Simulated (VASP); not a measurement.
Write the native input for VASP 6.6.1 that does the following.

- Task: single point
- Functional: PBE
- Potentials or basis: VASP PAW PBE potentials, release 64 (Hf_pv, B, Cl)
- Cutoff: 520 eV
- k mesh: 4 × 4 × 4
- Occupations: gaussian, width 0.1 eV
- Spin: no spin polarisation
- Dipole correction: no
- Further INCAR settings: ALGO = Normal; EDIFF = 1e-07; NBANDS = 42

The structure of Hf2BCl6 lies in POSCAR:

```
Hf2BCl6
1.0
    0.0000000000      3.9648979200      3.9648979200
    3.9648979200      0.0000000000      3.9648979200
    3.9648979200      3.9648979200      0.0000000000
Hf B Cl
2 1 6
Direct
    0.2500000000      0.2500000000      0.2500000000
    0.7500000000      0.7500000000      0.7500000000
    0.0000000000      0.0000000000      0.0000000000
    0.7500000000      0.2500000000      0.2500000000
    0.2500000000      0.7500000000      0.7500000000
    0.2500000000      0.7500000000      0.2500000000
    0.7500000000      0.2500000000      0.7500000000
    0.2500000000      0.2500000000      0.7500000000
    0.7500000000      0.7500000000      0.2500000000
```

This cell differs from its parent crystal: atoms taken out.

The input as run:

INCAR

```
SYSTEM = Hf2BCl6
PREC = Accurate ; ENCUT = 520
EDIFF = 1E-7 ; ISMEAR = 0
SIGMA = 0.1 ; LREAL = .False.
LASPH = .True. ; NELM = 80
ALGO = Normal ; ISIF = 2
LWAVE = .False. ; LCHARG = .False.
GGA = PE ; NBANDS = 42
```

KPOINTS

```
Automatic mesh
0
Gamma
  4 4 4
  0 0 0
```

Potentials or basis: VASP PAW PBE potentials, release 64 (Hf_pv, B, Cl).

The run is started by

```bash
$ cat potpaw_PBE.64/Hf_pv/POTCAR potpaw_PBE.64/B/POTCAR potpaw_PBE.64/Cl/POTCAR > POTCAR
$ mpirun -np 1 vasp_std > vasp.out
```

It gave:

```
Pressure               : 28.0 GPa
Band gap on the k mesh : zero (an odd number of electrons rules out a gap without spin polarisation)
```

Caveat: the cell differs from its parent crystal (atoms taken out); the cell stands under pressure; spin-orbit coupling is left out, which moves the levels of the heavy elements; an odd number of electrons without spin polarisation forces a metal; a magnetic or distorted state may lie lower.

Wall time 30 s on 1 thread of Intel(R) Xeon(R) 6975P-C (Granite Rapids), on a shared host, peak memory 0.26 GiB.
